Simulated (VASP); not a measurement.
The system is MgCd2S3.

```xyz
6
Lattice="-2.0003 2.0003 8.4864 2.0003 -2.0003 8.4864 2.0003 2.0003 -8.4864" Properties=species:S:1:pos:R:3 pbc="T T T"
Mg    0.0000    0.0000    0.0000
Cd    0.0000    0.0000    5.6576
Cd    0.0000    0.0000   11.3153
S     2.0003    0.0000    4.2432
S     0.0000    2.0003    1.4144
S     0.0000    2.0003    7.0720
```

| Property | Result |
| --- | --- |
| Program | VASP 6.6.1 |
| Task | relaxation of cell and atoms |
| Functional | PBE |
| Potentials or basis | VASP PAW PBE potentials, release 64 (Mg, Cd, S) |
| Cutoff | 600 eV |
| k mesh | 6 × 6 × 6 |
| Occupations | gaussian, width 0.1 eV |
| Spin | no spin polarisation |

At the start: pressure 7.5 GPa; volume 22.64 Å³/atom.

Question: Where does the relaxation end?

Answer: Over 7 steps the energy falls by 66.9 meV/atom and the volume is 25.15 Å³/atom (+11.1 %); space group I-4m2 (No. 119, to 0.1 Å) before and after.

Step by step:
```tsv
step	energy change (eV)	largest force (eV/Å)	pressure (GPa)	volume (Å³)
1	0.0000	0.9646	7.46	135.82
2	-0.3265	0.2454	-2.16	157.60
3	-0.3648	0.3908	-0.24	151.61
4	-0.3797	0.2702	-0.13	151.16
5	-0.3965	0.2082	0.20	149.90
6	-0.4013	0.0693	-0.09	150.66
7	-0.4015	0.0382	-0.17	150.87
```

Final structure:
```yaml
crystal:
  lattice:
    - [-2.07359, 2.07359, 8.77208]
    - [2.07359, -2.07359, 8.77208]
    - [2.07359, 2.07359, -8.77208]
  atoms:
    - { symbol: Mg, position: [0.00000, 0.00000, 0.00000] }
    - { symbol: Cd, position: [0.33616, 0.33616, 0.00000] }
    - { symbol: Cd, position: [0.66384, 0.66384, 0.00000] }
    - { symbol: S, position: [0.25000, 0.75000, 0.50000] }
    - { symbol: S, position: [0.57695, 0.07695, 0.50000] }
    - { symbol: S, position: [0.92305, 0.42305, 0.50000] }
```

Run time: the PBE cell relaxation behind this (6 atoms in its input) took 32 min on one MPI rank of Intel Xeon 6975P-C (Granite Rapids). Command: `mpirun -np 1 vasp_std > vasp.out`. The host was shared with other jobs.
